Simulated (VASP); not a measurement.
# La2Ga4Cu (I4/mmm) in VASP: single point with PBEsol

Aim: the single point of La2Ga4Cu with PBEsol.

All numbers are computed with VASP 6.6.1; they aren't measurements. Logs are shortened: lines on timing, memory, paths and dates and some standing lists are left out, and cuts for length are marked.

**1. The cell of the first run**

Symmetry: I4/mmm, No. 139, tetragonal system. The conventional cell has a = 4.589 Å, b = 4.589 Å, c = 16.401 Å, α = 90.00°, β = 90.00°, γ = 90.00°. Within 4.0 Å of La (site symmetry 4mm) lie 8 Ga at 3.03 to 3.12 Å and 4 Cu at 3.87 Å. Cu (site symmetry 4/mmm) has 4 Ga at 2.29 Å within 3.0 Å. Within 3.0 Å of Ga (site symmetry mmm) lie 2 Cu at 2.29 Å. Ga (site symmetry -4m2) has 4 La at 3.03 Å and 6 Ga at 3.24 to 4.10 Å within 4.2 Å.

**2. Single point, PBEsol**

The input, INCAR:

```
ALGO = Normal
EDIFF = 1E-6
ENCUT = 820
GGA = PS
GGA_COMPAT = F
ISIF = 2
ISMEAR = -1
LASPH = T
LCHARG = F
LMAXMIX = 6
LREAL = F
LWAVE = F
NBANDS = 56
NELM = 200
PREC = Accurate
SIGMA = 0.1
```

The input, KPOINTS:

```
k-points
0
Gamma
  4 4 4
```

The input, POSCAR:

```
La2Ga4Cu
1.0
    0.0000000000      4.5890320138      0.0000000000
    4.5890320138      0.0000000000      0.0000000000
    2.2945160069      2.2945160069     -8.2002579467
La Cu Ga
2 1 4
Direct
    0.3709069837      0.3709069837      0.2581860325
    0.6290930163      0.6290930163      0.7418139675
    0.0000000000      0.0000000000      0.0000000000
    0.5000000000      0.0000000000      0.0000000000
    0.0000000000      0.5000000000      0.0000000000
    0.7500000000      0.2500000000      0.5000000000
    0.2500000000      0.7500000000      0.5000000000
```

Potentials or basis: VASP PAW PBE potentials, release 64 (La, Cu_sv_GW, Ga_d).

Started as:

```bash
$ cat potpaw_PBE.64/La/POTCAR potpaw_PBE.64/Cu_sv_GW/POTCAR potpaw_PBE.64/Ga_d/POTCAR > POTCAR
$ mpirun -np 1 vasp_std > vasp.out
```

OUTCAR:

```text
EDIFF = 1E-6
   ENCUT = 820
   GGA = PS
   ISIF = 2
   ISMEAR = -1
   LASPH = T
   LREAL = F
   NELM = 200
   PREC = Accurate

 ion  position               nearest neighbor table
   1  0.371  0.371  0.258-   7 3.03   6 3.03   6 3.03   7 3.03   4 3.12   5 3.12   5 3.12   4 3.12

   2  0.629  0.629  0.742-   7 3.03   6 3.03   6 3.03   7 3.03   4 3.12   5 3.12   4 3.12   5 3.12

   3  0.000  0.000  0.000-   4 2.29   5 2.29   5 2.29   4 2.29
   4  0.500  0.000  0.000-   3 2.29   3 2.29   1 3.12   2 3.12   1 3.12   2 3.12
   5  0.000  0.500  0.000-   3 2.29   3 2.29   1 3.12   2 3.12   2 3.12   1 3.12
   6  0.750  0.250  0.500-   1 3.03   2 3.03   2 3.03   1 3.03
   7  0.250  0.750  0.500-   1 3.03   2 3.03   2 3.03   1 3.03

  LATTYP: Found a body centered tetragonal cell.
 ALAT       =     4.5890320138
 C/A-ratio  =     3.5738508348

  Lattice vectors:

 A1 = (  -2.2945160069,   2.2945160069,   8.2002579467)
 A2 = (   2.2945160069,  -2.2945160069,   8.2002579467)
 A3 = (   2.2945160069,   2.2945160069,  -8.2002579467)

Analysis of symmetry for initial positions (statically):
=====================================================================
 Subroutine PRICEL returns:
 Original cell was already a primitive cell.

 Routine SETGRP: Setting up the symmetry group for a
 body centered tetragonal supercell.

 Subroutine GETGRP returns: Found 16 space group operations
 (whereof 16 operations were pure point group operations)
 out of a pool of 16 trial point group operations.

The static configuration has the point symmetry D_4h.

Analysis of symmetry for dynamics (positions and initial velocities):
=====================================================================
 Subroutine PRICEL returns:
 Original cell was already a primitive cell.

 Routine SETGRP: Setting up the symmetry group for a
 body centered tetragonal supercell.

 Subroutine GETGRP returns: Found 16 space group operations
 (whereof 16 operations were pure point group operations)
 out of a pool of 16 trial point group operations.

The dynamic configuration has the point symmetry D_4h.

 Subroutine INISYM returns: Found 16 space group operations
 (whereof 16 operations are pure point group operations),
 and found     1 'primitive' translations

[... 93 lines left out ...]
   LREAL  =      F    real-space projection
   EDIFFG = 0.1E-04   stopping-criterion for IOM
   NSW    =      0    number of steps for IOM
   IBRION =     -1    ionic relax: 0-MD 1-quasi-New 2-CG
   NFREE  =      0    steps in history (QN), initial steepest desc. (CG)
   ISIF   =      2    stress and relaxation
   ISYM   =      2    0-nonsym 1-usesym 2-fastsym
   POTIM  = 0.5000    time-step for ionic-motion
   TEBEG  =    0.0;   TEEND  =   0.0 temperature during run
   PSTRESS=    0.0 pullay stress
   NELECT =      93.0000    total number of electrons
   NUPDOWN=      -1.0000    fix difference up-down
   EMIN   =  10.00;   EMAX   =-10.00  energy-range for DOS
   EFERMI =   0.00;   METHOD = LEGACY
   ISMEAR =    -1;   SIGMA  =   0.10  broadening in eV -4-tet -1-fermi 0-gaus
   EFERMI_NEDOS =   21; number of points for ismear=-14 and -15
   IALGO  =     38    algorithm
   IMIX   =      4    mixing-type and parameters
     AMIX     =   0.40;   BMIX     =  1.00
     AMIX_MAG =   1.60;   BMIX_MAG =  1.00
  volume/ion in A,a.u.               =      24.67       166.48
  Fermi-wavevector in a.u.,A,eV,Ry     =   1.331923  2.516970 24.137007  1.774020
  Thomas-Fermi vector in A             =   2.460897
   LORBIT       =      0    0 simple, 1 ext, 2 COOP (PROOUT), +10 PAW based schemes
   GGA     = PS    functional components
   LHFCALC =     F    Hartree Fock is set to
   AEXX    =    0.0000 exact exchange contribution
   IVDW    =     0    specifies the selected vdW correction
   LEPSILON=     F    determine dielectric tensor
   LRPA    =     F    only Hartree local field effects (RPA)
 non-spin polarized calculation
  energy-cutoff  :      820.00
  volume of cell :      172.69
 maximum number of plane-waves:      9233
 NGX is ok and might be reduce to    48

 number of electron      93.0000021 magnetization

 Free energy of the ion-electron system (eV)
  ---------------------------------------------------
  ext. energy  EPLUGINS =         0.00000000
  ---------------------------------------------------
  free energy    TOTEN  =       -29.22982267 eV

  energy without entropy =      -29.10114109  energy(sigma->0) =      -29.16548188

 E-fermi :   5.5531     XC(G=0): -10.1981

 val. band max:        5.4979415198   @ k =  -0.2500  -0.2500   0.2500
 cond. band min:       5.6649170187   @ k =   0.5000   0.0000   0.2500
 fundamental gap:      0.1669754989
 Fermi energy:         5.5531168588

 k-point     1 :       0.0000    0.0000    0.0000
  band No.  band energies     occupation
      1    -107.2249      2.00000
      2     -64.8525      2.00000
      3     -64.8525      2.00000
      4     -64.5482      2.00000
      5     -26.9361      2.00000
      6     -26.9227      2.00000
[... 756 lines left out ...]
     55       7.6645      0.00000
     56       7.7864      0.00000

------------------------ aborting loop because EDIFF is reached ----------------------------------------

  FORCE on cell =-STRESS in cart. coord.  units (eV):
  Direction    XX          YY          ZZ          XY          YZ          ZX
  --------------------------------------------------------------------------------------
  -------------------------------------------------------------------------------------
  Total       -0.1037955     -0.1037955     -0.1965082      0.0000000     -0.0000000      0.0000000
  in kB       -0.9629844     -0.9629844     -1.8231462      0.0000000     -0.0000000      0.0000000
  external PRESSURE =      -1.2497050 kB  Pullay stress =       0.0000000 kB

 VOLUME and BASIS-vectors are now :
 -----------------------------------------------------------------------------
  energy-cutoff  :      820.00
  volume of cell :      172.69
      direct lattice vectors                 reciprocal lattice vectors
     0.000000000  4.589032014  0.000000000     0.000000000  0.217910879  0.060973692
     4.589032014  0.000000000  0.000000000     0.217910879  0.000000000  0.060973692
     2.294516007  2.294516007 -8.200257947     0.000000000  0.000000000 -0.121947383

 POSITION                                       TOTAL-FORCE (eV/Angst)
 -----------------------------------------------------------------------------------
      2.29452      2.29452     -2.11719        -0.000000     -0.000000      0.001340
      4.58903      4.58903     -6.08307         0.000000      0.000000     -0.001340
      0.00000      0.00000      0.00000        -0.000000      0.000000     -0.000000
      0.00000      2.29452      0.00000        -0.000000      0.000000     -0.000000
      2.29452      0.00000      0.00000        -0.000000      0.000000     -0.000000
      2.29452      4.58903     -4.10013        -0.000000     -0.000000     -0.000000
      4.58903      2.29452     -4.10013         0.000000     -0.000000      0.000000
 -----------------------------------------------------------------------------------
    total drift:                                0.000000      0.000000     -0.000000

  FREE ENERGIE OF THE ION-ELECTRON SYSTEM (eV)
  ---------------------------------------------------
  free  energy   TOTEN  =       -29.2298226731 eV

  energy  without entropy=      -29.1011410881  energy(sigma->0) =      -29.16548188
```

OSZICAR:

```text
N       E                     dE             d eps       ncg     rms          rms(c)
DAV:   1     0.135711111771E+04    0.13571E+04   -0.50674E+04  1464   0.396E+03
DAV:   2     0.356168050464E+03   -0.10009E+04   -0.92810E+03  1936   0.110E+03
DAV:   3     0.277454099878E+02   -0.32842E+03   -0.32241E+03  2392   0.529E+02
[... 13 lines left out ...]
DAV:  17    -0.292298113939E+02   -0.24443E-04   -0.26542E-04  2648   0.176E-01    0.787E-03
DAV:  18    -0.292298241732E+02   -0.12779E-04   -0.91588E-05  2592   0.145E-01    0.173E-02
DAV:  19    -0.292298203775E+02    0.37957E-05   -0.34484E-05  2080   0.966E-02    0.704E-03
DAV:  20    -0.292298220795E+02   -0.17021E-05   -0.15932E-05  1968   0.222E-02    0.544E-03
DAV:  21    -0.292298224213E+02   -0.34174E-06   -0.14954E-05  1952   0.505E-02    0.222E-03
DAV:  22    -0.292298226731E+02   -0.25185E-06   -0.28847E-06  1544   0.164E-02
   1 F= -.29229823E+02 E0= -.29165482E+02  d E =-.128682E+00
```

stdout:

```text
POSCAR found type information on POSCAR LaCuGa
 POSCAR found :  3 types and       7 ions
 scaLAPACK will be used
 -----------------------------------------------------------------------------
|                                                                             |
|                                                                             |
|     You enforced a specific xc type in the INCAR file but a different       |
|     I HOPE YOU KNOW WHAT YOU ARE DOING!                                     |
|                                                                             |
 -----------------------------------------------------------------------------

 LDA part: xc-table for (Slater+PW92), standard interpolation
 POSCAR, INCAR and KPOINTS ok, starting setup
 FFT: planning ... GRIDC
 FFT: planning ... GRID_SOFT
 FFT: planning ... GRID
 WAVECAR not read
 entering main loop
```

Wall time 14 min (1 thread of Intel Xeon Platinum 8259CL at 2.50GHz (Skylake/Cascade Lake), shared host); peak memory 0.64 GiB.

Results:

* Free energy: -29.2298 eV
* Pressure: -0.1 GPa
* Band gap on the k mesh: zero (an odd number of electrons rules out a gap without spin polarisation)

Levels at points of the mesh, in eV from the Fermi level:
| k point | band 42 | band 43 | band 44 | band 45 | band 46 | band 47 | band 48 | band 49 | band 50 | band 51 |
| --- | --- | --- | --- | --- | --- | --- | --- | --- | --- | --- |
| (0.00, 0.00, 0.00) | -1.85 | -1.85 | -1.77 | -1.04 | -1.04 | 0.26 | 0.54 | 0.58 | 0.79 | 1.98 |
| (0.50, 0.00, 0.00) | -1.13 | -0.90 | -0.66 | -0.60 | -0.41 | 0.30 | 0.59 | 0.88 | 0.99 | 1.30 |
| (0.50, 0.50, 0.00) | -2.95 | -2.25 | -2.23 | -0.76 | 0.32 | 0.48 | 0.69 | 0.71 | 0.80 | 2.10 |
| (0.00, 0.00, 0.50) | -2.09 | -1.57 | -1.28 | -1.26 | -1.22 | -0.60 | -0.60 | 1.06 | 1.67 | 1.93 |

Caveat: the PAW data sets were made with another functional, which shifts forces and pressure a little; spin-orbit coupling is left out, which moves the levels of the heavy elements.

The gap in the log of VASP goes by the Fermi energy; the results here count the filled bands.